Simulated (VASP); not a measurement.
# Bi (P2/m) in VASP: a series of runs

The runs below take Bi through single point, with r2SCAN.

All numbers are computed with VASP 6.6.1; they aren't measurements. Logs are shortened: lines on timing, memory, paths and dates and some standing lists are left out, and cuts for length are marked.

## (1) The cell of the first run

The structure is monoclinic, space group P2/m (No. 10). The conventional cell has a = 3.238 Å, b = 3.222 Å, c = 6.444 Å, α = 90.00°, β = 90.72°, γ = 90.00°. Bi (site symmetry m) has 6 Bi at 3.13 to 3.34 Å within 4.1 Å.

## (2) Single point, r2SCAN

POSCAR

```
Bi
1.0
    3.2383762500      0.0000000000      0.0000000000
    0.0000000000      3.2216433200      0.0000000000
   -0.0804548800      0.0000000000      6.4438887900
Bi
2
Direct
    0.4557527498      0.0000000000      0.2504221104
    0.5438617034      0.0000000000      0.7340593102
```

INCAR.step1

```
SYSTEM = Bi
ALGO = Normal ; EDIFF = 1E-4
ENCUT = 520 ; GGA = PE
ISMEAR = 0 ; LASPH = .True.
LCHARG = .False. ; LREAL = .False.
LWAVE = .True. ; NBANDS = 22
NELM = 100 ; PREC = Accurate
SIGMA = 0.1
```

INCAR.step2

```
SYSTEM = Bi
ALGO = Normal ; EDIFF = 1E-6
ENCUT = 520 ; ISIF = 2
ISMEAR = 0 ; ISTART = 1
LASPH = .True. ; LCHARG = .False.
LMIXTAU = .True. ; LREAL = .False.
LWAVE = .False. ; METAGGA = R2SCAN
NBANDS = 22 ; NELM = 100
PREC = Accurate ; SIGMA = 0.1
```

KPOINTS

```
k-points
0
Gamma
  9 9 5
  0 0 0
```

Potentials or basis: VASP PAW PBE potentials, release 64 (Bi_d).

Run with:

```console
$ cat potpaw_PBE.64/Bi_d/POTCAR > POTCAR
$ cp INCAR.step1 INCAR
$ mpirun -np 1 vasp_std > vasp.out
$ cp INCAR.step2 INCAR
$ mpirun -np 1 vasp_std > vasp.out
```

OUTCAR:

```text
SYSTEM = Bi
   EDIFF = 1E-6
   ENCUT = 520
   ISIF = 2
   ISMEAR = 0
   ISTART = 1
   LASPH = .True.
   LREAL = .False.
   METAGGA = R2SCAN
   NELM = 100
   PREC = Accurate

 ion  position               nearest neighbor table
   1  0.456  0.000  0.250-   2 3.13   2 3.34
   2  0.544  0.000  0.734-   1 3.13   1 3.34

  LATTYP: Found a simple monoclinic cell.
 ALAT       =     3.2383762500
 B/A-ratio  =     0.9948329259
 C/A-ratio  =     1.9900068833
 COS(beta)  =    -0.0124844814

  Lattice vectors:

 A1 = (   3.2383762500,   0.0000000000,   0.0000000000)
 A2 = (   0.0000000000,   3.2216433200,   0.0000000000)
 A3 = (  -0.0804548800,   0.0000000000,   6.4438887900)

Analysis of symmetry for initial positions (statically):
=====================================================================
 Subroutine PRICEL returns:
 Original cell was already a primitive cell.

 Routine SETGRP: Setting up the symmetry group for a
 simple monoclinic supercell.

 Subroutine GETGRP returns: Found  4 space group operations
 (whereof  2 operations were pure point group operations)
 out of a pool of  4 trial point group operations.

The static configuration has the point symmetry C_1h.
 The point group associated with its full space group is C_2h.

Analysis of symmetry for dynamics (positions and initial velocities):
=====================================================================
 Subroutine PRICEL returns:
 Original cell was already a primitive cell.

 Routine SETGRP: Setting up the symmetry group for a
 simple monoclinic supercell.

 Subroutine GETGRP returns: Found  4 space group operations
 (whereof  2 operations were pure point group operations)
 out of a pool of  4 trial point group operations.

The dynamic configuration has the point symmetry C_1h.
 The point group associated with its full space group is C_2h.

 Subroutine INISYM returns: Found  4 space group operations
 (whereof  2 operations are pure point group operations),
 and found     1 'primitive' translations

----------------------------------------------------------------------------------------

                                     Primitive cell

  volume of cell :      67.2284

  direct lattice vectors                    reciprocal lattice vectors
     3.238376250  0.000000000  0.000000000     0.308796731  0.000000000  0.003855468
     0.000000000  3.221643320  0.000000000     0.000000000  0.310400594  0.000000000
    -0.080454880  0.000000000  6.443888790     0.000000000  0.000000000  0.155185794

  length of vectors
     3.238376250  3.221643320  6.444391028     0.308820799  0.310400594  0.155185794

  position of ions in fractional coordinates (direct lattice)
     0.455752750  0.000000000  0.250422110
     0.543861703  0.000000000  0.734059310

  ion indices of the primitive-cell ions
   primitive index   ion index
                 1           1
                 2           2

----------------------------------------------------------------------------------------

 KPOINTS: k-points

Automatic generation of k-mesh.
 Grid dimensions read from file:
 generate k-points for:    9    9    5

 Generating k-lattice:

  Cartesian coordinates                     Fractional coordinates (reciprocal lattice)
     0.034310748  0.000000000  0.000428385     0.111111111  0.000000000 -0.000000000
     0.000000000  0.034488955  0.000000000     0.000000000  0.111111111  0.000000000
     0.000000000  0.000000000  0.031037159     0.000000000  0.000000000  0.200000000

  Length of vectors
     0.034313422  0.034488955  0.031037159

  Shift w.r.t. Gamma in fractional coordinates (k-lattice)
     0.000000000  0.000000000  0.000000000

 Subroutine IBZKPT returns following result:
 ===========================================

 Found    115 irreducible k-points:

 Following reciprocal coordinates:
            Coordinates               Weight
  0.000000  0.000000  0.000000      1.000000
  0.111111  0.000000  0.000000      2.000000
  0.222222  0.000000  0.000000      2.000000
  0.333333  0.000000  0.000000      2.000000
  0.444444  0.000000  0.000000      2.000000
  0.000000  0.111111  0.000000      2.000000
[... 16 lines left out ...]
  0.222222  0.444444  0.000000      4.000000
  0.333333  0.444444  0.000000      4.000000
 [... further k-points ...]
   k-points           NKPTS =    115   k-points in BZ     NKDIM =    115   number of bands    NBANDS=     22
   number of dos      NEDOS =    301   number of ions     NIONS =      2
   total plane-waves  NPLWV =  27648
   dimension x,y,z NGX =    24 NGY =   24 NGZ =   48
   dimension x,y,z NGXF=    48 NGYF=   48 NGZF=   96
   ions per type =               2
   NGX,Y,Z   is equivalent  to a cutoff of  12.32, 12.38, 12.38 a.u.
   NGXF,Y,Z  is equivalent  to a cutoff of  24.64, 24.77, 24.77 a.u.
 SYSTEM =  Bi
   PREC   = accura    normal or accurate (medium, high low for compatibility)
   ISTART =      1    job   : 0-new  1-cont  2-samecut
   ICHARG =      0    charge: 1-file 2-atom 10-const
   ISPIN  =      1    spin polarized calculation?
   LNONCOLLINEAR =      F non collinear calculations
   LSORBIT =      F    spin-orbit coupling
   LASPH  =      T    aspherical Exc in radial PAW
   ENCUT  =  520.0 eV  38.22 Ry    6.18 a.u.   6.02  5.99 11.98*2*pi/ulx,y,z
   NELM   =    100;   NELMIN=  2; NELMDL=  0     # of ELM steps
   EDIFF  = 0.1E-05   stopping-criterion for ELM
   LREAL  =      F    real-space projection
   EDIFFG = 0.1E-04   stopping-criterion for IOM
   NSW    =      0    number of steps for IOM
   IBRION =     -1    ionic relax: 0-MD 1-quasi-New 2-CG
   NFREE  =      0    steps in history (QN), initial steepest desc. (CG)
   ISIF   =      2    stress and relaxation
   ISYM   =      2    0-nonsym 1-usesym 2-fastsym
   POTIM  = 0.5000    time-step for ionic-motion
   TEBEG  =    0.0;   TEEND  =   0.0 temperature during run
   PSTRESS=    0.0 pullay stress
   NELECT =      30.0000    total number of electrons
   NUPDOWN=      -1.0000    fix difference up-down
   EMIN   =  10.00;   EMAX   =-10.00  energy-range for DOS
   EFERMI =   0.00;   METHOD = LEGACY
   ISMEAR =     0;   SIGMA  =   0.10  broadening in eV -4-tet -1-fermi 0-gaus
   EFERMI_NEDOS =   21; number of points for ismear=-14 and -15
   IALGO  =     38    algorithm
   IMIX   =      4    mixing-type and parameters
     AMIX     =   0.40;   BMIX     =  1.00
     AMIX_MAG =   1.60;   BMIX_MAG =  1.00
  volume/ion in A,a.u.               =      33.61       226.84
  Fermi-wavevector in a.u.,A,eV,Ry     =   1.251020  2.364085 21.293818  1.565051
  Thomas-Fermi vector in A             =   2.384987
   LORBIT       =      0    0 simple, 1 ext, 2 COOP (PROOUT), +10 PAW based schemes
   METAGGA = R2SCAN    functional components
   LHFCALC =     F    Hartree Fock is set to
   AEXX    =    0.0000 exact exchange contribution
   IVDW    =     0    specifies the selected vdW correction
   LEPSILON=     F    determine dielectric tensor
   LRPA    =     F    only Hartree local field effects (RPA)
 non-spin polarized calculation
 Gauss-broadening in eV      SIGMA  =   0.10
  energy-cutoff  :      520.00
  volume of cell :       67.23
 maximum number of plane-waves:      1839
   NGX = 13   NGY = 11   NGZ = 23

 number of electron      30.0000010 magnetization

 Free energy of the ion-electron system (eV)
  ---------------------------------------------------
  ext. energy  EPLUGINS =         0.00000000
  ---------------------------------------------------
  free energy    TOTEN  =      -116.85475769 eV

  energy without entropy =     -116.84933750  energy(sigma->0) =     -116.85204759

 E-fermi :   6.7429     XC(G=0): -10.4955

 val. band max:        6.7315924499   @ k =  -0.4444   0.3333   0.2000
 cond. band min:       6.7826790676   @ k =   0.3333   0.4444   0.2000
 fundamental gap:      0.0510866177
 Fermi energy:         6.7428781720

 k-point     1 :       0.0000    0.0000    0.0000
  band No.  band energies     occupation
      1     -16.9592      2.00000
      2     -16.9464      2.00000
      3     -16.9389      2.00000
      4     -16.6688      2.00000
      5     -16.6674      2.00000
      6     -16.6369      2.00000
[... 14 lines left out ...]
     21      15.2296      0.00000
     22      17.2699      0.00000

 k-point     2 :       0.1111    0.0000    0.0000
  band No.  band energies     occupation
      1     -16.9556      2.00000
      2     -16.9136      2.00000
      3     -16.9122      2.00000
      4     -16.6816      2.00000
      5     -16.6676      2.00000
      6     -16.6229      2.00000
[... 14 lines left out ...]
     21      15.5357      0.00000
     22      16.8485      0.00000

 k-point     3 :       0.2222    0.0000    0.0000
  band No.  band energies     occupation
      1     -16.9504      2.00000
      2     -16.8590      2.00000
      3     -16.8228      2.00000
      4     -16.7188      2.00000
      5     -16.6645      2.00000
      6     -16.6148      2.00000
[... 14 lines left out ...]
     21      15.6141      0.00000
     22      18.1591      0.00000

 k-point     4 :       0.3333    0.0000    0.0000
  band No.  band energies     occupation
      1     -16.9448      2.00000
      2     -16.8156      2.00000
      3     -16.7607      2.00000
      4     -16.7208      2.00000
      5     -16.6610      2.00000
      6     -16.6461      2.00000
[... 14 lines left out ...]
     21      16.2676      0.00000
     22      18.7053      0.00000

 k-point     5 :       0.4444    0.0000    0.0000
  band No.  band energies     occupation
      1     -16.9411      2.00000
      2     -16.7962      2.00000
      3     -16.7873      2.00000
      4     -16.6690      2.00000
      5     -16.6666      2.00000
      6     -16.6590      2.00000
[... 14 lines left out ...]
     21      17.1903      0.00000
     22      18.2434      0.00000

 k-point     6 :       0.0000    0.1111    0.0000
  band No.  band energies     occupation
      1     -16.9446      2.00000
      2     -16.9216      2.00000
      3     -16.9115      2.00000
      4     -16.6842      2.00000
      5     -16.6657      2.00000
      6     -16.6226      2.00000
[... 14 lines left out ...]
     21      15.5960      0.00000
     22      16.9403      0.00000

 k-point     7 :       0.1111    0.1111    0.0000
  band No.  band energies     occupation
      1     -16.9308      2.00000
      2     -16.8977      2.00000
      3     -16.8834      2.00000
      4     -16.6831      2.00000
      5     -16.6800      2.00000
      6     -16.6110      2.00000
[... 324 lines left out ...]
      6     -16.6586      2.00000
[... 14 lines left out ...]
     21      13.9377      0.00000
     22      14.0183      0.00000

 k-point    21 :       0.0000    0.4444    0.0000
  band No.  band energies     occupation
      1     -16.9305      2.00000
      2     -16.7945      2.00000
      3     -16.7872      2.00000
      4     -16.6721      2.00000
      5     -16.6642      2.00000
      6     -16.6620      2.00000
[... 14 lines left out ...]
     21      17.3249      0.00000
     22      18.3006      0.00000

 k-point    22 :       0.1111    0.4444    0.0000
  band No.  band energies     occupation
      1     -16.9051      2.00000
      2     -16.7927      2.00000
      3     -16.7469      2.00000
      4     -16.6865      2.00000
      5     -16.6760      2.00000
      6     -16.6699      2.00000
[... 14 lines left out ...]
     21      17.1880      0.00000
     22      17.7973      0.00000

 k-point    23 :       0.2222    0.4444    0.0000
  band No.  band energies     occupation
      1     -16.8515      2.00000
      2     -16.7880      2.00000
      3     -16.7231      2.00000
      4     -16.7109      2.00000
      5     -16.7063      2.00000
      6     -16.6605      2.00000
[... 14 lines left out ...]
     21      15.6421      0.00000
     22      15.8069      0.00000

 k-point    24 :       0.3333    0.4444    0.0000
  band No.  band energies     occupation
      1     -16.8095      2.00000
      2     -16.7828      2.00000
      3     -16.7644      2.00000
      4     -16.7503      2.00000
      5     -16.7465      2.00000
      6     -16.6573      2.00000
[... 14 lines left out ...]
     21      13.9475      0.00000
     22      14.4507      0.00000

 [... further k-points ...]

------------------------ aborting loop because EDIFF is reached ----------------------------------------

  FORCE on cell =-STRESS in cart. coord.  units (eV):
  Direction    XX          YY          ZZ          XY          YZ          ZX
  --------------------------------------------------------------------------------------
  -------------------------------------------------------------------------------------
  Total        0.5473444      0.4512744      0.6750190      0.0000000      0.0000000      0.0083982
  in kB       13.0442295     10.7547034     16.0869517      0.0000000      0.0000000      0.2001443
  external PRESSURE =      13.2952949 kB  Pullay stress =       0.0000000 kB

 VOLUME and BASIS-vectors are now :
 -----------------------------------------------------------------------------
  energy-cutoff  :      520.00
  volume of cell :       67.23
      direct lattice vectors                 reciprocal lattice vectors
     3.238376250  0.000000000  0.000000000     0.308796731  0.000000000  0.003855468
     0.000000000  3.221643320  0.000000000     0.000000000  0.310400594  0.000000000
    -0.080454880  0.000000000  6.443888790     0.000000000  0.000000000  0.155185794

 POSITION                                       TOTAL-FORCE (eV/Angst)
 -----------------------------------------------------------------------------------
      1.45575      0.00000      1.61369        -0.016515      0.000000     -0.168518
      1.70217      0.00000      4.73020         0.016515      0.000000      0.168518
 -----------------------------------------------------------------------------------
    total drift:                               -0.000014      0.000000      0.000005

  FREE ENERGIE OF THE ION-ELECTRON SYSTEM (eV)
  ---------------------------------------------------
  free  energy   TOTEN  =      -116.8547576901 eV

  energy  without entropy=     -116.8493374956  energy(sigma->0) =     -116.85204759
```

It took 7 min on 1 thread of Oxide Virtual Turin-like, shared host; peak memory 0.24 GiB.

Results:

| Property | Result |
| --- | --- |
| Free energy | -116.8548 eV |
| Pressure | 1.3 GPa |
| Largest force | 0.169 eV/Å |
| Band gap on the k mesh | zero (bands 15 and 16 overlap by 5.97 eV) |

Forces in eV/Å, atoms in the order of the input:
```
Bi  -0.017  0.000 -0.169
Bi   0.017  0.000  0.169
```

Caveat: the PAW data sets were made with another functional, which shifts forces and pressure a little; spin-orbit coupling is left out, which moves the levels of the heavy elements.

## (3) Single point, r2SCAN

POSCAR: that of step 2 with these lines changed.

```diff
@@ -9,2 +9,2 @@
     0.4557527498      0.0000000000      0.2504221104
-    0.5438617034      0.0000000000      0.7340593102
+    0.5442472502      0.0000000000      0.7495778896
```

INCAR.step1

```
PREC = Accurate ; ENCUT = 520
ISMEAR = 0 ; SIGMA = 0.1
LREAL = False ; LASPH = True
NELM = 60 ; NBANDS = 22
GGA = PE ; ALGO = Normal
EDIFF = 1E-4 ; LWAVE = True
LCHARG = False
```

INCAR.step2

```
PREC = Accurate ; ENCUT = 520
EDIFF = 1E-6 ; ISMEAR = 0
SIGMA = 0.1 ; LREAL = False
LASPH = True ; NELM = 60
ALGO = Normal ; ISIF = 2
LWAVE = False ; LCHARG = False
METAGGA = R2SCAN ; LMIXTAU = True
NBANDS = 22 ; ISTART = 1
```

KPOINTS

```
Automatic mesh
0
Gamma
  9 9 5
```

Potentials or basis: VASP PAW PBE potentials, release 64 (Bi_d).

Run with:

```console
$ cat potpaw_PBE.64/Bi_d/POTCAR > POTCAR
$ cp INCAR.step1 INCAR
$ mpirun -np 1 vasp_std > vasp.out
$ cp INCAR.step2 INCAR
$ mpirun -np 1 vasp_std > vasp.out
```

It took 9.9 min on 1 thread of Oxide Virtual Turin-like, shared host; peak memory 0.23 GiB.

Results (log left out):

```yaml
Free_energy: -116.8631 eV
Pressure: 1.1 GPa
Largest_force: 0.011 eV/Å
Band_gap_on_the_k_mesh: zero (bands 15 and 16 overlap by 6.07 eV)
```

Forces on the atoms (eV/Å):
```
Bi  -0.010  0.000 -0.005
Bi   0.010  0.000  0.005
```

Levels at points of the mesh, in eV from the Fermi level:
```tsv
k point	band 12	band 13	band 14	band 15	band 16	band 17	band 18	band 19
(0.00, 0.00, 0.00)	-11.75	-5.31	3.36	3.41	3.43	5.06	5.48	7.26
```

Caveat: the PAW data sets were made with another functional, which shifts forces and pressure a little; spin-orbit coupling is left out, which moves the levels of the heavy elements.

## (4) Single point, r2SCAN

POSCAR: that of step 3 with these lines changed.

```diff
@@ -9,2 +9,2 @@
     0.4557527498      0.0000000000      0.2504221104
-    0.5442472502      0.0000000000      0.7495778896
+    0.5446327969      0.0000000000      0.7650964690
```

INCAR.step1

```
PREC = Accurate
ENCUT = 520
ISMEAR = 0
SIGMA = 0.1
LREAL = F
LASPH = T
NELM = 60
NBANDS = 22
GGA = PE
ALGO = Normal
EDIFF = 1E-4
LWAVE = T
LCHARG = F
```

INCAR.step2

```
PREC = Accurate
ENCUT = 520
EDIFF = 1E-7
ISMEAR = 0
SIGMA = 0.1
LREAL = F
LASPH = T
NELM = 60
ALGO = Normal
ISIF = 2
LWAVE = F
LCHARG = F
METAGGA = R2SCAN
LMIXTAU = T
NBANDS = 22
ISTART = 1
```

KPOINTS

```
regular mesh
0
Gamma
  9 9 5
```

Run with:

```console
$ cat potpaw_PBE.64/Bi_d/POTCAR > POTCAR
$ cp INCAR.step1 INCAR
$ mpirun -np 1 vasp_std > vasp.out
$ cp INCAR.step2 INCAR
$ mpirun -np 1 vasp_std > vasp.out
```

Wall time 7.7 min (1 thread of Oxide Virtual Turin-like, shared host); peak memory 0.23 GiB.

It converged, with:

| Item | Value |
| --- | --- |
| Free energy | -116.8560 eV |
| Pressure | 1.3 GPa |
| Largest force | 0.150 eV/Å |
| Band gap on the k mesh | zero (bands 15 and 16 overlap by 6.03 eV) |

Forces on the atoms (eV/Å):
```
Bi  -0.013  0.000  0.149
Bi   0.013  0.000 -0.149
```

Stress tensor (GPa, compression positive):
```
1.32 0.00 0.11
0.00 1.06 0.00
0.11 0.00 1.45
```

Levels at points of the mesh, in eV from the Fermi level:
| k point | band 13 | band 14 | band 15 | band 16 | band 17 | band 18 |
| --- | --- | --- | --- | --- | --- | --- |
| (0.00, 0.00, 0.00) | -5.30 | 3.33 | 3.42 | 3.46 | 5.06 | 5.49 |

Caveat: the PAW data sets were made with another functional, which shifts forces and pressure a little; spin-orbit coupling is left out, which moves the levels of the heavy elements.

## (5) Overview

```tsv
cell	gap on the mesh (eV)	pressure (GPa)	largest force (eV/Å)
as given, atomic positions A	none	1.3	0.17
as given, atomic positions B	none	1.1	0.01
as given, atomic positions C	none	1.3	0.15
```

Alike in all rows: task single point; level r2SCAN; potentials or basis VASP PAW PBE potentials, release 64 (Bi_d); no spin polarisation; k mesh 9 × 9 × 5; cutoff (eV) 520; smearing gaussian 0.1 eV.

Caveats: the PAW data sets were made with another functional, which shifts forces and pressure a little; spin-orbit coupling is left out, which moves the levels of the heavy elements.

Absolute energies hang on the potentials; compare differences alone.

The gap in the log of VASP goes by the Fermi energy; the results here count the filled bands.